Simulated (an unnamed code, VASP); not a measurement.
**SnO in VASP and in the unnamed code**

```
Sn O
1.0
     3.29188    0.00000    0.00000
     0.00000    5.67631    0.00000
     0.00000    0.00000    3.71008
Sn O
2 2
Direct
  0.00000 0.23592 0.53448
  0.50000 0.76408 0.03448
  0.00000 0.88215 0.71552
  0.50000 0.11785 0.21552
```

Alike in both runs: functional LDA; k mesh 8 × 6 × 6; occupations gaussian, width 0.02 eV; no spin polarisation.

The unnamed code relaxed the structure, and its values are those at the end. VASP's run is a single point on that final structure, the one shown.

|  | VASP | unnamed code |
| --- | --- | --- |
| version | VASP 6.6.1 | unnamed code |
| potentials or method | VASP PAW LDA potentials, release 64 (Sn_d, O_h) | scalar-relativistic, plane waves, PAW |
| plane-wave cutoff (eV) | 1340 | 420 |
| valence electrons in the cell | 40 | 40 |

The unnamed code gave:

| Property | Result |
| --- | --- |
| gap on the k mesh at the Fermi level (eV) | 1.19 |
| least direct gap on the mesh (eV) | 1.84 |
| pressure (GPa) | 0.0 |
| rms of the force components (eV/Å) | 0.000 |

Problem. Which values does VASP return?

Solution. gap on the k mesh at the Fermi level (eV): 1.17; least direct gap on the mesh (eV): 1.81; pressure (GPa): 0.3; rms of the force components (eV/Å): 0.043.

LDA's correlation is that of Perdew and Zunger in VASP and of Perdew and Wang (1992) in the unnamed code.

Cost of the runs:

|  | VASP | unnamed code |
| --- | --- | --- |
| wall time | not given | 7.4 min |
| run on | 1 core | 1 thread |
| processor | Intel Xeon Platinum 8259CL (Skylake/Cascade Lake) | Intel Xeon at 2.5 GHz (Skylake/Cascade Lake) |
| launch command | `mpirun -np 1 vasp_std > vasp.out` | `dft run input.yaml --threads 1 --pin off --max-ram 2560MiB --backend cpu --events-out ev --progress --plain --runs-dir out` |

Each run was timed once on a host shared with other jobs, which can slow it. The unnamed code's time covers its whole relaxation, of 15 steps. The unnamed code was a development build.
